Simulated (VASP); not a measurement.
# CaO (P1) in VASP: single point with PBEsol

Aim: the single point of CaO with PBEsol.

Program: VASP 6.6.1. These are calculated values, not measurements. Logs are shortened: lines on timing, memory, paths and dates and some standing lists are left out, and cuts for length are marked.

## 1. The cell of the first run

The typed cell holds 16 atoms: a = 6.742 Å, b = 6.742 Å, c = 6.830 Å, α = 60.00°, β = 60.00°, γ = 60.00°.

## 2. Single point, PBEsol, collinear spin

File INCAR:

```
SYSTEM = CaO
ALGO     = Normal         ! electronic algorithm
EDIFF    = 1E-6           ! SCF threshold, eV
ENCUT    = 600            ! plane-wave cutoff, eV
GGA      = PS             ! functional
GGA_COMPAT= .False.      
ISIF     = 2              ! what is computed and relaxed
ISMEAR   = -1             ! smearing method
ISPIN    = 2              ! spin polarisation
ISYM     = 0            
LASPH    = .True.         ! aspherical terms in the spheres
LCHARG   = .False.        ! write CHGCAR
LORBIT   = 11             ! projections on sites
LREAL    = .False.        ! projectors in reciprocal space
LWAVE    = .False.        ! write WAVECAR
MAGMOM   = 0.125 0.125 0.125 0.125 0.125 0.125 0.125 0.125 0.125 0.125 0.125 0.125 0.125 0.125 0.125 0.125 ! initial moments
NBANDS   = 82             ! bands
NELECT   = 129.0        
NELM     = 200            ! most SCF steps
PREC     = Accurate       ! precision mode
SIGMA    = 0.05           ! smearing width, eV
```

File KPOINTS:

```
Automatic mesh
0
Gamma
  1 1 1
  0.25 0.25 0.25
```

File POSCAR:

```
CaO
1.0
    0.0000000000      4.7676000000      4.7676000000
    4.7676000000      0.0000000000      4.7676000000
    4.8295790000      4.8295790000      0.0000000000
O Ca
8 8
Direct
    0.7459870000      0.2402590000      0.2535430000
    0.2549940000      0.7505870000      0.7381300000
    0.2330150000      0.7443870000      0.2577670000
    0.7509510000      0.2546700000      0.7382100000
    0.2605870000      0.2305740000      0.7551760000
    0.7153450000      0.7613130000      0.2727940000
    0.2391870000      0.2569510000      0.2475550000
    0.7613880000      0.7637510000      0.7410650000
    0.9839850000      0.0121690000      0.0049020000
    0.4969820000      0.4907790000      0.5071880000
    0.9855150000      0.0003750000      0.5172730000
    0.5020310000      0.5041670000      0.9947320000
    0.9865920000      0.5051170000      0.0047820000
    0.4847230000      0.9897640000      0.5082170000
    0.4803090000      0.0098280000      0.0082040000
    0.0148690000      0.4924040000      0.5038900000
```

Potentials or basis: VASP PAW PBE potentials, release 64 (O, Ca_sv).

Launch:

```console
$ cat potpaw_PBE.64/O/POTCAR potpaw_PBE.64/Ca_sv/POTCAR > POTCAR
$ mpirun -np 1 vasp_std > vasp.out
```

OUTCAR:

```text
SYSTEM = CaO
   EDIFF = 1E-6
   ENCUT = 600
   GGA = PS
   ISIF = 2
   ISMEAR = -1
   ISPIN = 2
   ISYM = 0
   LASPH = .True.
   LORBIT = 11
   LREAL = .False.
   NELECT = 129.0
   NELM = 200
   PREC = Accurate

 ion  position               nearest neighbor table
   1  0.746  0.240  0.254-   9 2.29  13 2.41  12 2.41  11 2.42  10 2.42  14 2.44
   2  0.255  0.751  0.738-  14 2.24  10 2.36  11 2.36  12 2.42  13 2.45   9 2.54
   3  0.233  0.744  0.258-  16 2.25   9 2.41  12 2.42  15 2.45  10 2.46  11 2.48
   4  0.751  0.255  0.738-  11 2.28  10 2.33  16 2.40   9 2.40  12 2.43  15 2.46
   5  0.261  0.231  0.755-  15 2.28  14 2.35   9 2.37  10 2.37  16 2.39  13 2.52
   6  0.715  0.761  0.273-  14 2.23  10 2.34  15 2.40   9 2.48  13 2.52  16 2.55
[... 8 lines left out ...]
  15  0.480  0.010  0.008-   5 2.28   7 2.33   6 2.40   3 2.45   4 2.46   8 2.47
  16  0.015  0.492  0.504-   3 2.25   7 2.37   5 2.39   4 2.40   8 2.44   6 2.55

IMPORTANT INFORMATION: All symmetrisations will be switched off!
NOSYMM: (Re-)initialisation of all symmetry stuff for point group C_1.

----------------------------------------------------------------------------------------

                                     Primitive cell

  volume of cell :     219.5528

  direct lattice vectors                    reciprocal lattice vectors
     0.000000000  4.767600000  4.767600000    -0.104874570  0.104874570  0.104874570
     4.767600000  0.000000000  4.767600000     0.104874570 -0.104874570  0.104874570
     4.829579000  4.829579000  0.000000000     0.103528693  0.103528693 -0.103528693

  length of vectors
     6.742404580  6.742404580  6.830056122     0.181648084  0.181648084  0.179316956

  position of ions in fractional coordinates (direct lattice)
     0.745987000  0.240259000  0.253543000
     0.254994000  0.750587000  0.738130000
     0.233015000  0.744387000  0.257767000
     0.750951000  0.254670000  0.738210000
     0.260587000  0.230574000  0.755176000
     0.715345000  0.761313000  0.272794000
[... 8 lines left out ...]
     0.480309000  0.009828000  0.008204000
     0.014869000  0.492404000  0.503890000

  ion indices of the primitive-cell ions
   primitive index   ion index
                 1           1
                 2           2
                 3           3
                 4           4
                 5           5
                 6           6
[... 8 lines left out ...]
                15          15
                16          16

----------------------------------------------------------------------------------------

 KPOINTS: Automatic mesh

Automatic generation of k-mesh.
 Grid dimensions read from file:
 generate k-points for:    1    1    1

 Generating k-lattice:

  Cartesian coordinates                     Fractional coordinates (reciprocal lattice)
    -0.104874570  0.104874570  0.104874570     1.000000000  0.000000000  0.000000000
     0.104874570 -0.104874570  0.104874570     0.000000000  1.000000000  0.000000000
     0.103528693  0.103528693 -0.103528693     0.000000000  0.000000000  1.000000000

  Length of vectors
     0.181648084  0.181648084  0.179316956

  Shift w.r.t. Gamma in fractional coordinates (k-lattice)
     0.250000000  0.250000000  0.250000000

 Subroutine IBZKPT returns following result:
 ===========================================

 Found      1 irreducible k-points:

 Following reciprocal coordinates:
            Coordinates               Weight
  0.250000  0.250000  0.250000      2.000000
   k-points           NKPTS =      1   k-points in BZ     NKDIM =      1   number of bands    NBANDS=     82
   number of dos      NEDOS =    301   number of ions     NIONS =     16
   total plane-waves  NPLWV = 163296
   dimension x,y,z NGX =    54 NGY =   54 NGZ =   56
   dimension x,y,z NGXF=   108 NGYF=  108 NGZF=  112
   ions per type =               8   8
   NGX,Y,Z   is equivalent  to a cutoff of  13.31, 13.31, 13.63 a.u.
   NGXF,Y,Z  is equivalent  to a cutoff of  26.63, 26.63, 27.26 a.u.
 SYSTEM =  CaO
   PREC   = accura    normal or accurate (medium, high low for compatibility)
   ISTART =      0    job   : 0-new  1-cont  2-samecut
   ICHARG =      2    charge: 1-file 2-atom 10-const
   ISPIN  =      2    spin polarized calculation?
   LNONCOLLINEAR =      F non collinear calculations
   LSORBIT =      F    spin-orbit coupling
   LASPH  =      T    aspherical Exc in radial PAW
   ENCUT  =  600.0 eV  44.10 Ry    6.64 a.u.  13.47 13.47 13.64*2*pi/ulx,y,z
   NELM   =    200;   NELMIN=  2; NELMDL= -5     # of ELM steps
   EDIFF  = 0.1E-05   stopping-criterion for ELM
   LREAL  =      F    real-space projection
   EDIFFG = 0.1E-04   stopping-criterion for IOM
   NSW    =      0    number of steps for IOM
   IBRION =     -1    ionic relax: 0-MD 1-quasi-New 2-CG
   NFREE  =      0    steps in history (QN), initial steepest desc. (CG)
   ISIF   =      2    stress and relaxation
   ISYM   =      0    0-nonsym 1-usesym 2-fastsym
   POTIM  = 0.5000    time-step for ionic-motion
   TEBEG  =    0.0;   TEEND  =   0.0 temperature during run
   PSTRESS=    0.0 pullay stress
   NELECT =     129.0000    total number of electrons
   NUPDOWN=      -1.0000    fix difference up-down
   EMIN   =  10.00;   EMAX   =-10.00  energy-range for DOS
   EFERMI =   0.00;   METHOD = LEGACY
   ISMEAR =    -1;   SIGMA  =   0.05  broadening in eV -4-tet -1-fermi 0-gaus
   EFERMI_NEDOS =   21; number of points for ismear=-14 and -15
   IALGO  =     38    algorithm
   IMIX   =      4    mixing-type and parameters
     AMIX     =   0.40;   BMIX     =  1.00
     AMIX_MAG =   1.60;   BMIX_MAG =  1.00
  volume/ion in A,a.u.               =      13.72        92.60
  Fermi-wavevector in a.u.,A,eV,Ry     =   1.371171  2.591138 25.580466  1.880111
  Thomas-Fermi vector in A             =   2.496892
   LORBIT       =     11    0 simple, 1 ext, 2 COOP (PROOUT), +10 PAW based schemes
   GGA     = PS    functional components
   LHFCALC =     F    Hartree Fock is set to
   AEXX    =    0.0000 exact exchange contribution
   IVDW    =     0    specifies the selected vdW correction
   LEPSILON=     F    determine dielectric tensor
   LRPA    =     F    only Hartree local field effects (RPA)
 spin polarized calculation
  energy-cutoff  :      600.00
  volume of cell :      219.55
 maximum number of plane-waves:      7334
 NGX is ok and might be reduce to    54

 number of electron     129.0000000 magnetization       0.9193500

 Free energy of the ion-electron system (eV)
  ---------------------------------------------------
  ext. energy  EPLUGINS =         0.00000000
  ---------------------------------------------------
  free energy    TOTEN  =       -99.76979890 eV

  energy without entropy =      -99.68189743  energy(sigma->0) =      -99.72584816

 E-fermi :   6.1139     XC(G=0): -10.8689

 val. band max:        6.0878564164   @ k =   0.2500   0.2500   0.2500
 cond. band min:       6.1852810950   @ k =   0.2500   0.2500   0.2500
 fundamental gap:      0.0974246786
 Fermi energy:         6.1139055001

 spin component 1

 k-point     1 :       0.2500    0.2500    0.2500
  band No.  band energies     occupation
      1     -35.2245      1.00000
      2     -35.1859      1.00000
      3     -35.0617      1.00000
      4     -34.9503      1.00000
      5     -34.9305      1.00000
      6     -34.8490      1.00000
[... 68 lines left out ...]
     75       9.0148      0.00000
     76       9.5805      0.00000
 Fermi energy:         6.1139055001

 spin component 2

 k-point     1 :       0.2500    0.2500    0.2500
  band No.  band energies     occupation
      1     -35.1678      1.00000
      2     -35.1283      1.00000
      3     -35.0118      1.00000
      4     -34.9039      1.00000
      5     -34.8846      1.00000
      6     -34.8068      1.00000
[... 68 lines left out ...]
     75       9.1412      0.00000
     76       9.7433      0.00000
 [bands above 76 left out]

------------------------ aborting loop because EDIFF is reached ----------------------------------------

  FORCE on cell =-STRESS in cart. coord.  units (eV):
  Direction    XX          YY          ZZ          XY          YZ          ZX
  --------------------------------------------------------------------------------------
  -------------------------------------------------------------------------------------
  Total        6.5222783      4.8320901      7.2653072     -2.2595037     -0.2466250     -0.1156031
  in kB       47.5960612     35.2619814     53.0182845    -16.4886368     -1.7997363     -0.8436091
  external PRESSURE =      45.2921091 kB  Pullay stress =       0.0000000 kB

 VOLUME and BASIS-vectors are now :
 -----------------------------------------------------------------------------
  energy-cutoff  :      600.00
  volume of cell :      219.55
      direct lattice vectors                 reciprocal lattice vectors
     0.000000000  4.767600000  4.767600000    -0.104874570  0.104874570  0.104874570
     4.767600000  0.000000000  4.767600000     0.104874570 -0.104874570  0.104874570
     4.829579000  4.829579000  0.000000000     0.103528693  0.103528693 -0.103528693

 POSITION                                       TOTAL-FORCE (eV/Angst)
 -----------------------------------------------------------------------------------
      2.36996      4.78107      4.70203         0.254045     -0.387424      0.429050
      7.14336      4.78057      4.79421         0.418818      0.189862     -0.753090
      4.79385      2.35583      4.65986        -0.236487      0.089806      0.585543
      4.77941      7.14548      4.79440         0.459320      0.403561     -0.303341
      4.74647      4.88956      2.34166         0.649703     -0.562965     -0.225742
      4.94712      4.72796      7.04011        -1.105384      0.099813      0.381625
[... 8 lines left out ...]
      0.08648      2.32954      2.33678        -0.284670      0.419471     -0.038699
      4.78116      2.50447      2.41847         0.195913     -0.767738     -0.282685
 -----------------------------------------------------------------------------------
    total drift:                                0.000042     -0.000151      0.000298

  FREE ENERGIE OF THE ION-ELECTRON SYSTEM (eV)
  ---------------------------------------------------
  free  energy   TOTEN  =       -99.7697989022 eV

  energy  without entropy=      -99.6818974259  energy(sigma->0) =      -99.72584816

 total charge

# of ion       s       p       d       tot
------------------------------------------
    1        1.540   3.453   0.000   4.993
    2        1.541   3.459   0.000   5.001
    3        1.541   3.449   0.000   4.990
    4        1.541   3.463   0.000   5.003
    5        1.541   3.466   0.000   5.008
    6        1.541   3.449   0.000   4.990
[... 8 lines left out ...]
   15        2.041   5.875   0.371   8.287
   16        2.042   5.876   0.375   8.292
--------------------------------------------------
tot         28.658  74.657   2.985 106.299

 magnetization (x)

# of ion       s       p       d       tot
------------------------------------------
    1       -0.001  -0.009   0.000  -0.009
    2       -0.001  -0.008   0.000  -0.009
    3       -0.000  -0.006   0.000  -0.007
    4       -0.001  -0.008   0.000  -0.009
    5       -0.001  -0.008   0.000  -0.008
    6       -0.000  -0.007   0.000  -0.007
[... 8 lines left out ...]
   15        0.001   0.000   0.055   0.056
   16        0.001   0.000   0.055   0.056
--------------------------------------------------
tot          0.001  -0.060   0.443   0.383
```

Run time: 2.2 min. Hardware: 1 thread of Intel Xeon 8259CL, shared host; peak memory 0.5 GiB.

Results:

- Free energy: -99.7698 eV
- Largest force: 1.174 eV/Å
- Net moment: 0.92 μB per cell
- Site moments: O -0.01; Ca +0.06, +0.05, +0.04, +0.07 (each value once) μB
- Valence electrons inside the program's atomic spheres: O 4.99, 5.00, 5.01 (each value once); Ca 8.28, 8.29, 8.32, 8.27 (each value once)

Forces on the atoms (eV/Å):
```
O    0.254 -0.387  0.429
O    0.419  0.190 -0.753
O   -0.236  0.090  0.586
O    0.459  0.404 -0.303
O    0.650 -0.563 -0.226
O   -1.105  0.100  0.382
O    0.063  0.074  0.270
O    0.036  0.117 -1.150
Ca  -0.350  0.434 -0.344
Ca   0.032 -0.221  0.331
Ca  -0.594 -0.328  0.499
Ca   0.265 -0.077 -0.306
Ca   0.134  0.327  0.091
Ca   0.064  0.189  0.817
Ca  -0.285  0.419 -0.039
Ca   0.196 -0.768 -0.283
```

Caveat: the k points lie up to 1.14 Å⁻¹ apart, too coarse for converged energies, forces and pressures; the cell carries a net charge on a neutralising background, which shifts energy and pressure; the cell is charged against a uniform background, so pressure and absolute levels hang on convention; a moment this small can come from the mesh or the smearing; the PAW data sets were made with another functional, which shifts forces and pressure a little.
